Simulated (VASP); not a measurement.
# Ta3WO2 (P4mm) in VASP: single point with PBE

Aim: the single point of Ta3WO2 with PBE.

Program: VASP 6.6.1. These are calculated values, not measurements. Logs are shortened: lines on timing, memory, paths and dates and some standing lists are left out, and cuts for length are marked.

**1. The cell of the first run**

Symmetry: P4mm, No. 99, tetragonal system. Conventional cell: a = 6.088 Å, b = 6.088 Å, c = 4.933 Å, α = 90.00°, β = 90.00°, γ = 90.00°. Within 4.6 Å of Ta (site symmetry 2mm) lie 2 W at 3.11 Å and 8 Ta at 3.44 to 4.52 Å and 8 O at 3.54 to 4.37 Å. Ta (site symmetry 4mm) has 1 O at 1.32 Å within 1.8 Å. W (site symmetry 4mm) has 2 O at 2.45 to 2.48 Å and 4 Ta at 3.11 Å within 3.2 Å. O (site symmetry 4mm) has 2 W at 2.45 to 2.48 Å within 3.2 Å. Within 1.8 Å of O (site symmetry 4mm) lie 1 Ta at 1.32 Å.

The cell was generated, and may not be a known phase.

**2. Single point, PBE**

Contents of INCAR:

```
PREC = Accurate ; ENCUT = 600
EDIFF = 1E-6 ; ISMEAR = 0
SIGMA = 0.1 ; LREAL = False
LASPH = True ; NELM = 120
ALGO = Normal ; ISIF = 2
LWAVE = False ; LCHARG = True
GGA = PE ; LELF = True
LVHAR = True ; NBANDS = 38
GGA_COMPAT = False
```

Contents of KPOINTS:

```
Automatic mesh
0
Gamma
  4 4 4
```

Contents of POSCAR:

```
Ta3WO2
1.0
    6.0883071100      0.0000000000      0.0000000000
    0.0000000000      6.0883071100      0.0000000000
    0.0000000000      0.0000000000      4.9328384100
Ta W O
3 1 2
Direct
    0.0000000000      0.5000000000      0.8761263300
    0.5000000000      0.0000000000      0.8761263300
    0.5000000000      0.5000000000      0.5533116200
    0.0000000000      0.0000000000      0.7449875500
    0.0000000000      0.0000000000      0.2418109700
    0.5000000000      0.5000000000      0.2849416700
```

Potentials or basis: VASP PAW PBE potentials, release 64 (Ta_pv, W_sv, O).

Started as:

```sh
cat potpaw_PBE.64/Ta_pv/POTCAR potpaw_PBE.64/W_sv/POTCAR potpaw_PBE.64/O/POTCAR > POTCAR
mpirun -np 1 vasp_std > vasp.out
```

OUTCAR:

```text
PREC = Accurate
   ENCUT = 600
   EDIFF = 1E-6
   ISMEAR = 0
   LREAL = False
   LASPH = True
   NELM = 120
   ISIF = 2
   GGA = PE

 ion  position               nearest neighbor table
   1  0.000  0.500  0.876-   4 3.11   4 3.11   3 3.44   3 3.44
   2  0.500  0.000  0.876-   4 3.11   4 3.11   3 3.44   3 3.44
   3  0.500  0.500  0.553-   6 1.32   2 3.44   1 3.44   2 3.44   1 3.44
   4  0.000  0.000  0.745-   5 2.45   5 2.48   1 3.11   2 3.11   1 3.11   2 3.11
   5  0.000  0.000  0.242-   4 2.45   4 2.48
   6  0.500  0.500  0.285-   3 1.32

 -----------------------------------------------------------------------------
|                                                                             |
|           W    W    AA    RRRRR   N    N  II  N    N   GGGG   !!!           |
|           W    W   A  A   R    R  NN   N  II  NN   N  G    G  !!!           |
|           W    W  A    A  R    R  N N  N  II  N N  N  G       !!!           |
|           W WW W  AAAAAA  RRRRR   N  N N  II  N  N N  G  GGG   !            |
|           WW  WW  A    A  R   R   N   NN  II  N   NN  G    G                |
|           W    W  A    A  R    R  N    N  II  N    N   GGGG   !!!           |
|                                                                             |
|     The distance between some ions is very small. Please check the          |
|     nearest-neighbor list in the OUTCAR file.                               |
|     I HOPE YOU KNOW WHAT YOU ARE DOING!                                     |
|                                                                             |
 -----------------------------------------------------------------------------

  LATTYP: Found a simple tetragonal cell.
 ALAT       =     6.0883071100
 C/A-ratio  =     0.8102151092

  Lattice vectors:

 A1 = (   6.0883071100,   0.0000000000,   0.0000000000)
 A2 = (   0.0000000000,   6.0883071100,   0.0000000000)
 A3 = (   0.0000000000,   0.0000000000,   4.9328384100)

Analysis of symmetry for initial positions (statically):
=====================================================================
 Subroutine PRICEL returns:
 Original cell was already a primitive cell.

 Routine SETGRP: Setting up the symmetry group for a
 simple tetragonal supercell.

 Subroutine GETGRP returns: Found  8 space group operations
 (whereof  8 operations were pure point group operations)
 out of a pool of 16 trial point group operations.

The static configuration has the point symmetry C_4v.

[... 118 lines left out ...]
   NFREE  =      0    steps in history (QN), initial steepest desc. (CG)
   ISIF   =      2    stress and relaxation
   ISYM   =      2    0-nonsym 1-usesym 2-fastsym
   POTIM  = 0.5000    time-step for ionic-motion
   TEBEG  =    0.0;   TEEND  =   0.0 temperature during run
   PSTRESS=    0.0 pullay stress
   NELECT =      59.0000    total number of electrons
   NUPDOWN=      -1.0000    fix difference up-down
   EMIN   =  10.00;   EMAX   =-10.00  energy-range for DOS
   EFERMI =   0.00;   METHOD = LEGACY
   ISMEAR =     0;   SIGMA  =   0.10  broadening in eV -4-tet -1-fermi 0-gaus
   EFERMI_NEDOS =   21; number of points for ismear=-14 and -15
   IALGO  =     38    algorithm
   IMIX   =      4    mixing-type and parameters
     AMIX     =   0.40;   BMIX     =  1.00
     AMIX_MAG =   1.60;   BMIX_MAG =  1.00
  volume/ion in A,a.u.               =      30.47       205.65
  Fermi-wavevector in a.u.,A,eV,Ry     =   1.122868  2.121913 17.154679  1.260833
  Thomas-Fermi vector in A             =   2.259531
   LORBIT       =      0    0 simple, 1 ext, 2 COOP (PROOUT), +10 PAW based schemes
   GGA     = PE    functional components
   LHFCALC =     F    Hartree Fock is set to
   AEXX    =    0.0000 exact exchange contribution
   IVDW    =     0    specifies the selected vdW correction
   LEPSILON=     F    determine dielectric tensor
   LRPA    =     F    only Hartree local field effects (RPA)
 non-spin polarized calculation
 Gauss-broadening in eV      SIGMA  =   0.10
  energy-cutoff  :      600.00
  volume of cell :      182.85
 maximum number of plane-waves:      6128
 NGX is ok and might be reduce to    50

 number of electron      59.0000002 magnetization

 Free energy of the ion-electron system (eV)
  ---------------------------------------------------
  ext. energy  EPLUGINS =         0.00000000
  ---------------------------------------------------
  free energy    TOTEN  =       -37.14482828 eV

  energy without entropy =      -37.08810860  energy(sigma->0) =      -37.11646844

 E-fermi :   1.2948     XC(G=0):  -8.6754

 val. band max:        1.2799176727   @ k =   0.2500   0.2500   0.2500
 cond. band min:       1.2983085717   @ k =   0.5000   0.2500   0.5000
 fundamental gap:      0.0183908990
 Fermi energy:         1.2947565989

 k-point     1 :       0.0000    0.0000    0.0000
  band No.  band energies     occupation
      1     -73.5504      2.00000
      2     -38.5111      2.00000
      3     -37.8577      2.00000
      4     -37.4446      2.00000
      5     -37.4446      2.00000
      6     -34.4102      2.00000
[... 727 lines left out ...]
     37       2.5778      0.00000
     38       2.6000      0.00000

------------------------ aborting loop because EDIFF is reached ----------------------------------------

  FORCE on cell =-STRESS in cart. coord.  units (eV):
  Direction    XX          YY          ZZ          XY          YZ          ZX
  --------------------------------------------------------------------------------------
  -------------------------------------------------------------------------------------
  Total      -23.0554502    -23.0554502     75.7732298      0.0000000      0.0000000     -0.0000000
  in kB     -202.0199210   -202.0199210    663.9515516      0.0000000      0.0000000     -0.0000000
  external PRESSURE =      86.6372365 kB  Pullay stress =       0.0000000 kB

 VOLUME and BASIS-vectors are now :
 -----------------------------------------------------------------------------
  energy-cutoff  :      600.00
  volume of cell :      182.85
      direct lattice vectors                 reciprocal lattice vectors
     6.088307110  0.000000000  0.000000000     0.164249270  0.000000000  0.000000000
     0.000000000  6.088307110  0.000000000     0.000000000  0.164249270  0.000000000
     0.000000000  0.000000000  4.932838410     0.000000000  0.000000000  0.202723040

 POSITION                                       TOTAL-FORCE (eV/Angst)
 -----------------------------------------------------------------------------------
      0.00000      3.04415      4.32179         0.000000     -0.000000     -1.139793
      3.04415      0.00000      4.32179         0.000000     -0.000000     -1.139793
      3.04415      3.04415      2.72940         0.000000     -0.000000     77.192710
      0.00000      0.00000      3.67490         0.000000     -0.000000      0.131433
      0.00000      0.00000      1.19281         0.000000     -0.000000     -0.237196
      3.04415      3.04415      1.40557         0.000000      0.000000    -74.807362
 -----------------------------------------------------------------------------------
    total drift:                                0.000000      0.000000     -0.000332

  FREE ENERGIE OF THE ION-ELECTRON SYSTEM (eV)
  ---------------------------------------------------
  free  energy   TOTEN  =       -37.1448282758 eV

  energy  without entropy=      -37.0881085996  energy(sigma->0) =      -37.11646844
```

It took 2.2 min on 1 thread of Oxide Virtual Turin-like, shared host; peak memory 0.36 GiB.

Results:

```yaml
Free_energy: -37.1448 eV
Pressure: 8.7 GPa
Largest_force: 77.193 eV/Å
Band_gap_on_the_k_mesh: zero (an odd number of electrons rules out a gap without spin polarisation)
```

Forces in eV/Å, atoms in the order of the input:
```
Ta    0.000   0.000  -1.140
Ta    0.000   0.000  -1.140
Ta    0.000   0.000  77.193
W     0.000   0.000   0.131
O     0.000   0.000  -0.237
O     0.000   0.000 -74.807
```

Stress tensor (GPa, compression positive):
```
-20.20   0.00   0.00
  0.00 -20.20   0.00
  0.00   0.00  66.40
```

Levels at points of the mesh, in eV from the Fermi level:
```
           k point  band 27  band 28  band 29  band 30  band 31  band 32
(0.00, 0.00, 0.00)    -0.55    -0.55    -0.43     0.15     0.15     0.56
(0.50, 0.00, 0.00)    -0.81    -0.58    -0.57    -0.42     0.02     0.06
(0.50, 0.50, 0.00)    -0.97    -0.78    -0.21     0.10     0.10     0.20
(0.00, 0.00, 0.50)    -0.29    -0.29    -0.03     0.49     0.49     0.62
(0.50, 0.00, 0.50)    -0.55    -0.25    -0.22     0.04     0.37     0.47
(0.50, 0.50, 0.50)    -0.51    -0.03    -0.03     0.12     0.36     0.46
```

Caveat: atoms lie so close that the PAW spheres overlap strongly, which falsifies energies and pressures; the stress differs along the axes, from -20 to 66 GPa; spin-orbit coupling is left out, which moves the levels of the heavy elements; forces of over 1 eV/Å act on the atoms, so gaps and moduli don't describe the material at rest.
